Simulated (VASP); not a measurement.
Input of a VASP 6.6.1 run:

The input INCAR:

```
SYSTEM = Hf2Sc3N
ALGO = Normal ; EDIFF = 1E-7
ENCUT = 520 ; GGA = PE
ISIF = 2 ; ISMEAR = 0
LASPH = .True. ; LCHARG = .True.
LELF = .True. ; LREAL = .False.
LVHAR = .True. ; LWAVE = .False.
NBANDS = 38 ; NELM = 100
PREC = Accurate ; SIGMA = 0.1
```

The input KPOINTS:

```
k-points
0
Gamma
  12 12 4
  0 0 0
```

File POSCAR:

```
Hf2Sc3N
1.0
    5.1099215132      0.0000000000      0.0000000000
   -2.5549607566      4.4253218418      0.0000000000
    0.0000000000      0.0000000000      8.9527453608
Hf Sc N
2 3 1
Direct
    0.0000000000      0.0000000000      0.7886730878
    0.0000000000      0.0000000000      0.2113269122
    0.3333333333      0.6666666667      0.5000000000
    0.6666666667      0.3333333333      0.5000000000
    0.0000000000      0.0000000000      0.5000000000
    0.0000000000      0.0000000000      0.0000000000
```

Potentials or basis: VASP PAW PBE potentials, release 64 (Hf_pv, Sc_sv, N).

Run with:

```console
$ cat potpaw_PBE.64/Hf_pv/POTCAR potpaw_PBE.64/Sc_sv/POTCAR potpaw_PBE.64/N/POTCAR > POTCAR
$ mpirun -np 1 vasp_std > vasp.out
```

Problem. Predict the largest force.

Solution. 0.037 eV/Å.

Problem. Predict the pressure.

Solution. 0.0 GPa.

Problem. Estimate the band gap on the k mesh.

Solution. Zero (bands 29 and 30 overlap by 0.53 eV).

Forces on the atoms (eV/Å):
```
Hf   0.000  0.000  0.037
Hf   0.000  0.000 -0.037
Sc   0.000  0.000  0.000
Sc   0.000  0.000  0.000
Sc   0.000  0.000  0.000
N    0.000  0.000  0.000
```

Caveat: spin-orbit coupling is left out, which moves the levels of the heavy elements.

The PBE single point behind this (6 atoms in its input) needed 7.8 min (wall time) on one MPI rank of Intel Xeon Platinum 8488C (Sapphire Rapids). The host was shared with other jobs, which can slow a run.
